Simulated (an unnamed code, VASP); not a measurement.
## Two plane-wave programs on MgO

File INCAR:

```
SYSTEM = MgO
PREC = Accurate
ENCUT = 520
EDIFF = 1E-6
ISMEAR = 0
SIGMA = 0.05
LREAL = .FALSE.
LASPH = .TRUE.
NELM = 80
ALGO = Normal
ISIF = 2
LWAVE = .FALSE.
LCHARG = .TRUE.
GGA = CA
LELF = .TRUE.
LVHAR = .TRUE.
NBANDS = 36
```

KPOINTS

```
Automatic mesh
0
G
  9 9 2
  0 0 0
```

POSCAR

```
MgO
1.0
    2.0806186598     -2.0806186598      0.0000000000
    2.0806186598      0.0000000000     -2.0806186598
    8.1781370718      8.1781370718      8.1781370718
Mg O
6 6
Direct
    1.0000000000      0.0000000000      0.3816184496
    0.3333333333      0.3333333333      0.2120102498
    0.6666666667      0.6666666667      0.5512266494
    1.0000000000      1.0000000000      0.8904430490
    0.3333333333      0.3333333333      0.7208348492
    0.6666666667      0.6666666667      0.0424020500
    0.6666666667      0.6666666667      0.2968143497
    0.0000000000      0.0000000000      0.1272061499
    0.3333333333      0.3333333333      0.4664225495
    0.6666666667      0.6666666667      0.8056389491
    1.0000000000      1.0000000000      0.6360307493
    0.3333333333      0.3333333333      0.9752471489
```

Input for the unnamed code:

```yaml
crystal:
  lattice:
    - [2.0806186598, -2.0806186598, 0.0]
    - [2.0806186598, 0.0, -2.0806186598]
    - [8.1781370718, 8.1781370718, 8.1781370718]
  atoms:
    - { symbol: Mg, position: [1.0, 0.0, 0.3816184496] }
    - { symbol: Mg, position: [0.3333333333, 0.3333333333, 0.2120102498] }
    - { symbol: Mg, position: [0.6666666667, 0.6666666667, 0.5512266494] }
    - { symbol: Mg, position: [1.0, 1.0, 0.890443049] }
    - { symbol: Mg, position: [0.3333333333, 0.3333333333, 0.7208348492] }
    - { symbol: Mg, position: [0.6666666667, 0.6666666667, 0.04240205] }
    - { symbol: O, position: [0.6666666667, 0.6666666667, 0.2968143497] }
    - { symbol: O, position: [0.0, 0.0, 0.1272061499] }
    - { symbol: O, position: [0.3333333333, 0.3333333333, 0.4664225495] }
    - { symbol: O, position: [0.6666666667, 0.6666666667, 0.8056389491] }
    - { symbol: O, position: [1.0, 1.0, 0.6360307493] }
    - { symbol: O, position: [0.3333333333, 0.3333333333, 0.9752471489] }
basis:
  ecutwfc: 520.0
kpoints:
  mp_grid: { grid: [9, 9, 2] }
hamiltonian:
  xc: lda
  pseudopotentials: { kind: paw, paw: { folder: soft_1 } }
scf:
  occupations: { method: gaussian, width: 0.05 }
output:
  forces: true
  stress: true
  eigenvalues: true
```

Alike in both runs: task single point; functional LDA; k mesh 9 × 9 × 2; occupations gaussian, width 0.05 eV; no spin polarisation.

```csv
,VASP,unnamed code
version,VASP 6.6.1,unnamed code
potentials or method,"VASP PAW LDA potentials, release 64 (Mg, O), cutoff 520 eV","scalar-relativistic, plane waves, PAW"
valence electrons in the cell,48,96
```

The unnamed code gave:

* gap on the k mesh at the Fermi level (eV): 4.55
* least direct gap on the mesh (eV): 4.55
* pressure (GPa): 3.8
* traceless stress, the component that is largest in VASP (GPa): 1.33
* rms of the force components (eV/Å): 0.677

Question: What did VASP give for the same quantities?

Answer: gap on the k mesh at the Fermi level (eV): 4.52; least direct gap on the mesh (eV): 4.52; pressure (GPa): 2.0; traceless stress, the component that is largest in VASP (GPa): 1.34; rms of the force components (eV/Å): 0.691.

LDA's correlation is that of Perdew and Zunger in VASP and of Perdew and Wang (1992) in the unnamed code. Atom by atom the forces differ by 0.016 eV/Å (rms over components). VASP's potentials hold 48 valence electrons a cell and the unnamed code's 96, so a difference there can come from the potentials and not from the codes.

Cost of the runs:

|  | unnamed code | VASP |
| --- | --- | --- |
| wall time | 18 s | not given |
| run on | 2 threads | 1 core |
| processor | Arm Neoverse N1 | Intel Xeon 6975P-C (Granite Rapids) |
| launch command | `dft run input.yaml --threads 2 --pin off --max-ram 4096MiB --backend cpu --events-out ev --progress --plain --runs-dir out` | `mpirun -np 1 vasp_std > vasp.out` |

Each time is that of a single run on a shared host, so it is rough. A time includes anything else that the run computed. The unnamed code was a development build.
